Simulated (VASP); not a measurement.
# SbSe2 (I4_1/amd) in VASP: relaxation of cell and atoms with PBE

Aim: the relaxation of cell and atoms of SbSe2 with PBE.

All numbers are computed with VASP 6.6.1; they aren't measurements. Logs are shortened: lines on timing, memory, paths and dates and some standing lists are left out, and cuts for length are marked.

## (1) The cell of the first run

Symmetry: I4_1/amd, No. 141, tetragonal system. Conventional cell: a = 4.535 Å, b = 4.535 Å, c = 15.768 Å, α = 90.00°, β = 90.00°, γ = 90.00°. Sb (site symmetry -4m2) has 12 Se at 3.47 Å and 8 Sb at 4.54 to 4.55 Å within 4.6 Å. Within 3.5 Å of Se (site symmetry 2mm) lie 3 Se at 2.62 to 2.63 Å and 6 Sb at 3.47 Å.

## (2) Relaxation of cell and atoms, PBE

The input, INCAR:

```
SYSTEM = SbSe2
ALGO     = Normal         ! electronic algorithm
EDIFF    = 1E-7           ! SCF threshold, eV
EDIFFG   = -0.04          ! ionic threshold
ENCUT    = 500            ! plane-wave cutoff, eV
GGA      = PE             ! functional
GGA_COMPAT= .False.      
IBRION   = 2              ! ionic algorithm
ISIF     = 3              ! what is computed and relaxed
ISMEAR   = 0              ! smearing method
KPAR     = 8            
LASPH    = .True.         ! aspherical terms in the spheres
LCHARG   = .False.        ! write CHGCAR
LREAL    = .False.        ! projectors in reciprocal space
LWAVE    = .False.        ! write WAVECAR
NELM     = 120            ! most SCF steps
NELMIN   = 4            
NSW      = 90             ! ionic steps
PREC     = Accurate       ! precision mode
SIGMA    = 0.1            ! smearing width, eV
```

The input, KPOINTS:

```
k-points
0
Gamma
  6 6 6
  0 0 0
```

The input, POSCAR:

```
SbSe2
1.0
   -2.2675494521      2.2675494521      7.8842133884
    2.2675494521     -2.2675494521      7.8842133884
    2.2675494521      2.2675494521     -7.8842133884
Sb Se
2 4
Direct
    0.0000000000      0.0000000000      0.0000000000
    0.7500000000      0.2500000000      0.5000000000
    0.4165000000      0.4165000000      0.0000000000
    0.1665000000      0.6665000000      0.5000000000
    0.3335000000      0.8335000000      0.5000000000
    0.5835000000      0.5835000000      0.0000000000
```

Potentials or basis: VASP PAW PBE potentials, release 64 (Sb, Se).

The run is started by

```bash
cat potpaw_PBE.64/Sb/POTCAR potpaw_PBE.64/Se/POTCAR > POTCAR
mpirun -np 8 vasp_std > vasp.out
```

OUTCAR:

```text
SYSTEM = SbSe2
   EDIFF = 1E-7
   EDIFFG = -0.04
   ENCUT = 500
   GGA = PE
   IBRION = 2
   ISIF = 3
   ISMEAR = 0
   LASPH = .True.
   LREAL = .False.
   NELM = 120
   NELMIN = 4
   NSW = 90
   PREC = Accurate

 ion  position               nearest neighbor table
   1  0.000  0.000  0.000-
   2  0.750  0.250  0.500-
   3  0.416  0.416  0.000-   5 2.62   5 2.62   6 2.63
   4  0.166  0.666  0.500-   6 2.62   6 2.62   5 2.63
   5  0.334  0.834  0.500-   3 2.62   3 2.62   4 2.63
   6  0.584  0.584  0.000-   4 2.62   4 2.62   3 2.63

  LATTYP: Found a body centered tetragonal cell.
 ALAT       =     4.5350989042
 C/A-ratio  =     3.4769752788

  Lattice vectors:

 A1 = (  -2.2675494521,   2.2675494521,   7.8842133884)
 A2 = (   2.2675494521,  -2.2675494521,   7.8842133884)
 A3 = (   2.2675494521,   2.2675494521,  -7.8842133884)

Analysis of symmetry for initial positions (statically):
=====================================================================
 Subroutine PRICEL returns:
 Original cell was already a primitive cell.

 Routine SETGRP: Setting up the symmetry group for a
 body centered tetragonal supercell.

 Subroutine GETGRP returns: Found 16 space group operations
 (whereof  8 operations were pure point group operations)
 out of a pool of 16 trial point group operations.

The static configuration has the point symmetry D_2d.
 The point group associated with its full space group is D_4h.

Analysis of symmetry for dynamics (positions and initial velocities):
=====================================================================
 Subroutine PRICEL returns:
 Original cell was already a primitive cell.

 Routine SETGRP: Setting up the symmetry group for a
 body centered tetragonal supercell.

 Subroutine GETGRP returns: Found 16 space group operations
 (whereof  8 operations were pure point group operations)
 out of a pool of 16 trial point group operations.

The dynamic configuration has the point symmetry D_2d.
 The point group associated with its full space group is D_4h.

 Subroutine INISYM returns: Found 16 space group operations
 (whereof  8 operations are pure point group operations),
 and found     1 'primitive' translations

----------------------------------------------------------------------------------------

                                     Primitive cell

  volume of cell :     162.1556

  direct lattice vectors                    reciprocal lattice vectors
    -2.267549452  2.267549452  7.884213388     0.000000000  0.220502358  0.063417867
     2.267549452 -2.267549452  7.884213388     0.220502358  0.000000000  0.063417867
     2.267549452  2.267549452 -7.884213388     0.220502358  0.220502358  0.000000000

  length of vectors
     8.511426543  8.511426543  8.511426543     0.229440876  0.229440876  0.311837425

  position of ions in fractional coordinates (direct lattice)
     0.000000000  0.000000000  0.000000000
     0.750000000  0.250000000  0.500000000
     0.416500000  0.416500000  0.000000000
     0.166500000  0.666500000  0.500000000
     0.333500000  0.833500000  0.500000000
     0.583500000  0.583500000  0.000000000

  ion indices of the primitive-cell ions
   primitive index   ion index
                 1           1
                 2           2
                 3           3
                 4           4
                 5           5
                 6           6

----------------------------------------------------------------------------------------

 KPOINTS: k-points

Automatic generation of k-mesh.
 Grid dimensions read from file:
 generate k-points for:    6    6    6

 Generating k-lattice:

  Cartesian coordinates                     Fractional coordinates (reciprocal lattice)
     0.000000000  0.036750393  0.010569645     0.166666667  0.000000000  0.000000000
     0.036750393  0.000000000  0.010569645     0.000000000  0.166666667  0.000000000
     0.036750393  0.036750393  0.000000000     0.000000000  0.000000000  0.166666667

  Length of vectors
     0.038240146  0.038240146  0.051972904

  Shift w.r.t. Gamma in fractional coordinates (k-lattice)
     0.000000000  0.000000000  0.000000000

 Subroutine IBZKPT returns following result:
 ===========================================

 Found     30 irreducible k-points:

 Following reciprocal coordinates:
            Coordinates               Weight
  0.000000  0.000000  0.000000      1.000000
  0.166667  0.000000  0.000000      8.000000
  0.333333  0.000000 -0.000000      8.000000
  0.500000 -0.000000  0.000000      4.000000
  0.166667  0.166667  0.000000      8.000000
  0.333333  0.166667  0.000000     16.000000
[... 16 lines left out ...]
 -0.333333 -0.333333  0.166667      8.000000
 -0.166667 -0.333333  0.166667      8.000000
 [... further k-points ...]
   k-points           NKPTS =     30   k-points in BZ     NKDIM =     30   number of bands    NBANDS=     21
   number of dos      NEDOS =    301   number of ions     NIONS =      6
   total plane-waves  NPLWV = 262144
   dimension x,y,z NGX =    64 NGY =   64 NGZ =   64
   dimension x,y,z NGXF=   128 NGYF=  128 NGZF=  128
   ions per type =               2   4
   NGX,Y,Z   is equivalent  to a cutoff of  12.50, 12.50, 12.50 a.u.
   NGXF,Y,Z  is equivalent  to a cutoff of  25.00, 25.00, 25.00 a.u.
 SYSTEM =  SbSe2
   PREC   = accura    normal or accurate (medium, high low for compatibility)
   ISTART =      0    job   : 0-new  1-cont  2-samecut
   ICHARG =      2    charge: 1-file 2-atom 10-const
   ISPIN  =      1    spin polarized calculation?
   LNONCOLLINEAR =      F non collinear calculations
   LSORBIT =      F    spin-orbit coupling
   LASPH  =      T    aspherical Exc in radial PAW
   ENCUT  =  500.0 eV  36.75 Ry    6.06 a.u.  15.52 15.52 15.52*2*pi/ulx,y,z
   NELM   =    120;   NELMIN=  4; NELMDL= -5     # of ELM steps
   EDIFF  = 0.1E-06   stopping-criterion for ELM
   LREAL  =      F    real-space projection
   EDIFFG = -.4E-01   stopping-criterion for IOM
   NSW    =     90    number of steps for IOM
   IBRION =      2    ionic relax: 0-MD 1-quasi-New 2-CG
   NFREE  =      1    steps in history (QN), initial steepest desc. (CG)
   ISIF   =      3    stress and relaxation
   ISYM   =      2    0-nonsym 1-usesym 2-fastsym
   POTIM  = 0.5000    time-step for ionic-motion
   TEBEG  =    0.0;   TEEND  =   0.0 temperature during run
   PSTRESS=    0.0 pullay stress
   NELECT =      34.0000    total number of electrons
   NUPDOWN=      -1.0000    fix difference up-down
   EMIN   =  10.00;   EMAX   =-10.00  energy-range for DOS
   EFERMI =   0.00;   METHOD = LEGACY
   ISMEAR =     0;   SIGMA  =   0.10  broadening in eV -4-tet -1-fermi 0-gaus
   EFERMI_NEDOS =   21; number of points for ismear=-14 and -15
   IALGO  =     38    algorithm
   IMIX   =      4    mixing-type and parameters
     AMIX     =   0.40;   BMIX     =  1.00
     AMIX_MAG =   1.60;   BMIX_MAG =  1.00
  volume/ion in A,a.u.               =      27.03       182.38
  Fermi-wavevector in a.u.,A,eV,Ry     =   0.972577  1.837903 12.869823  0.945905
  Thomas-Fermi vector in A             =   2.102886
   LORBIT       =      0    0 simple, 1 ext, 2 COOP (PROOUT), +10 PAW based schemes
   GGA     = PE    functional components
   LHFCALC =     F    Hartree Fock is set to
   AEXX    =    0.0000 exact exchange contribution
   IVDW    =     0    specifies the selected vdW correction
   LEPSILON=     F    determine dielectric tensor
   LRPA    =     F    only Hartree local field effects (RPA)
 conjugate gradient relaxation of ions
 non-spin polarized calculation
 Gauss-broadening in eV      SIGMA  =   0.10
  energy-cutoff  :      500.00
  volume of cell :      162.16
 maximum number of plane-waves:      4153
 NGX is ok and might be reduce to    64

--------------------------------------- Ionic step        1  -------------------------------------------

 number of electron      33.9999999 magnetization

 Free energy of the ion-electron system (eV)
  ---------------------------------------------------
  ext. energy  EPLUGINS =         0.00000000
  ---------------------------------------------------
  free energy    TOTEN  =       -18.66113624 eV

  energy without entropy =      -18.63272664  energy(sigma->0) =      -18.64693144

------------------------ aborting loop because EDIFF is reached ----------------------------------------

  FORCE on cell =-STRESS in cart. coord.  units (eV):
  Direction    XX          YY          ZZ          XY          YZ          ZX
  --------------------------------------------------------------------------------------
  -------------------------------------------------------------------------------------
  Total       -1.8163905     -1.8163905      1.9778000      0.0000000     -0.0000000      0.0000000
  in kB      -17.9468367    -17.9468367     19.5416421      0.0000000     -0.0000000      0.0000000
  external PRESSURE =      -5.4506771 kB  Pullay stress =       0.0000000 kB
[... 1272 lines left out ...]
     20       8.0652      0.00000
     21       8.7389      0.00000

 [... further k-points ...]

[... ionic steps 4 to 31 ...]

--------------------------------------- Ionic step       32  -------------------------------------------

 number of electron      34.0000004 magnetization

------------------------ aborting loop because EDIFF is reached ----------------------------------------

  FORCE on cell =-STRESS in cart. coord.  units (eV):
  Direction    XX          YY          ZZ          XY          YZ          ZX
  --------------------------------------------------------------------------------------
  -------------------------------------------------------------------------------------
  Total       -0.9831848     -0.9831848      0.0238369      0.0000000     -0.0000000      0.0000000
  in kB      -10.2623251    -10.2623251      0.2488056      0.0000000     -0.0000000      0.0000000
  external PRESSURE =      -6.7586149 kB  Pullay stress =       0.0000000 kB
[... 65 lines left out ...]
  energy  without entropy=      -21.5252996018  energy(sigma->0) =      -21.53131158

--------------------------------------- Ionic step       34  -------------------------------------------

 number of electron      34.0000004 magnetization

 Free energy of the ion-electron system (eV)
  ---------------------------------------------------
  ext. energy  EPLUGINS =         0.00000000
  ---------------------------------------------------
  free energy    TOTEN  =       -21.54494952 eV

  energy without entropy =      -21.53141583  energy(sigma->0) =      -21.53818268

 E-fermi :   5.4240     XC(G=0):  -9.7058

 val. band max:        5.4002290840   @ k =   0.5000   0.5000   0.0000
 cond. band min:       5.4491613877   @ k =   0.5000   0.3333   0.0000
 fundamental gap:      0.0489323038
 Fermi energy:         5.4239860801

 k-point     1 :       0.0000    0.0000    0.0000
  band No.  band energies     occupation
      1      -9.4023      2.00000
      2      -8.6917      2.00000
      3      -8.0565      2.00000
      4      -6.6432      2.00000
      5      -3.3985      2.00000
      6      -2.4942      2.00000
[... 600 lines left out ...]
  FREE ENERGIE OF THE ION-ELECTRON SYSTEM (eV)
  ---------------------------------------------------
  free  energy   TOTEN  =       -21.5449495182 eV

  energy  without entropy=      -21.5314158330  energy(sigma->0) =      -21.53818268

 reached required accuracy - stopping structural energy minimisation
```

It took 30 min on 8 MPI ranks of Intel Xeon Platinum 8375C at 2.90GHz (Ice Lake), shared host; peak memory 0.71 GiB.

Results:

```
Free energy                           : -21.5449 eV
Relaxed volume                        : 25.36 Å³/atom
Relaxed cell                          : a = 11.105 Å, b = 11.105 Å, c = 11.105 Å, α = 160.52°, β = 160.52°, γ = 27.68°
Space group after relaxing (to 0.1 Å) : I4_1/amd (No. 141)
Energy gained by relaxing             : 480.6 meV/atom
Ionic steps                           : 34
Pressure after relaxing               : 0.0 GPa
Largest force after relaxing          : 0.011 eV/Å
Band gap on the k mesh                : zero (bands 17 and 18 overlap by 1.23 eV)
```

Forces on the atoms (eV/Å):
```
Sb   0.000  0.000  0.000
Sb   0.000  0.000  0.000
Se   0.000  0.000  0.011
Se   0.000  0.000  0.011
Se   0.000  0.000 -0.011
Se   0.000  0.000 -0.011
```

Step by step:
| step | energy change (eV) | largest force (eV/Å) | pressure (GPa) | volume (Å³) |
| --- | --- | --- | --- | --- |
| 1 | 0.0000 | 0.5243 | -0.55 | 162.16 |
| 2 | -0.1236 | 0.3364 | -0.06 | 159.96 |
| 3 | -0.2119 | 0.0762 | 1.12 | 156.90 |
| 4 | -0.2170 | 0.2608 | 1.73 | 155.70 |
| 5 | -0.3022 | 0.4582 | 0.26 | 160.22 |
| 6 | -0.4834 | 0.8039 | -2.95 | 172.50 |
| 7 | -0.2955 | 0.6935 | -5.80 | 194.93 |
| 8 | -0.5060 | 0.8876 | -4.06 | 178.82 |
| 9 | -0.5255 | 0.9045 | -4.19 | 179.44 |
| 10 | -0.5775 | 0.9249 | -4.55 | 181.23 |
| 11 | -0.6389 | 0.8740 | -5.03 | 184.52 |
| 12 | -0.7129 | 0.9082 | -4.86 | 182.98 |
| 13 | -0.9227 | 1.0156 | -4.29 | 178.38 |
| 14 | -1.2861 | 1.2514 | -2.85 | 169.25 |
| 15 | -1.7450 | 1.7795 | 1.53 | 151.38 |
| 16 | -0.3712 | 0.9189 | 21.48 | 117.41 |
| 17 | -1.8119 | 1.8256 | 3.39 | 145.73 |
| 18 | -2.0276 | 1.3530 | 2.84 | 144.32 |
| 19 | -2.1578 | 0.7473 | 2.65 | 142.32 |
| 20 | -2.1608 | 0.6342 | 2.68 | 141.91 |
| 21 | -2.2341 | 0.6146 | 1.28 | 144.81 |
| 22 | -2.3007 | 0.5697 | -2.24 | 153.68 |
| 23 | -2.3042 | 0.5725 | -1.69 | 152.07 |
| 24 | -2.3789 | 0.6226 | -1.58 | 151.58 |
| 25 | -2.5704 | 0.6462 | -0.95 | 149.91 |
| 26 | -2.5977 | 0.5447 | 1.39 | 145.65 |
| 27 | -2.6468 | 0.6430 | 0.13 | 147.65 |
| 28 | -2.7599 | 0.4304 | 0.50 | 147.41 |
| 29 | -2.8109 | 0.2922 | 2.54 | 146.84 |
| 30 | -2.8363 | 0.0738 | 1.50 | 147.08 |
| 31 | -2.8375 | 0.0199 | 1.66 | 147.04 |
| 32 | -2.8755 | 0.0628 | -0.68 | 153.50 |
| 33 | -2.8762 | 0.0562 | -0.42 | 152.71 |
| 34 | -2.8838 | 0.0106 | -0.02 | 152.18 |

Final structure:
```xyz
6
Lattice="-1.8784 1.8784 10.7822 1.8784 -1.8784 10.7822 1.8784 1.8784 -10.7822" Properties=species:S:1:pos:R:3 pbc="T T T"
Sb    0.0000    0.0000    0.0000
Sb    0.0000    1.8784    5.3911
Se    0.0000    0.0000    9.2831
Se    1.8784    0.0000    3.8920
Se    1.8784    0.0000    6.8902
Se    0.0000    0.0000   12.2814
```

Levels at points of the mesh, in eV from the Fermi level:
```
           k point  band 13  band 14  band 15  band 16  band 17  band 18  band 19  band 20  band 21
(0.00, 0.00, 0.00)    -1.13    -0.99    -0.98    -0.98    -0.73    -0.73     0.05     2.60     3.38
(0.50, 0.00, 0.00)    -1.57    -1.21    -0.80    -0.19    -0.06     0.57     0.85     0.90     1.64
(0.50, 0.50, 0.00)    -3.22    -3.22    -2.12    -2.12    -0.96    -0.96    -0.02    -0.02     2.11
(0.50, 0.50, 0.50)    -1.56    -1.56    -0.95    -0.95    -0.19    -0.19     1.41     1.41     2.97
```

Caveat: a cell axis changed by over 15 % at a fixed basis, so the end point is rough; spin-orbit coupling is left out, which moves the levels of the heavy elements.

The gap in the log of VASP goes by the Fermi energy; the results here count the filled bands.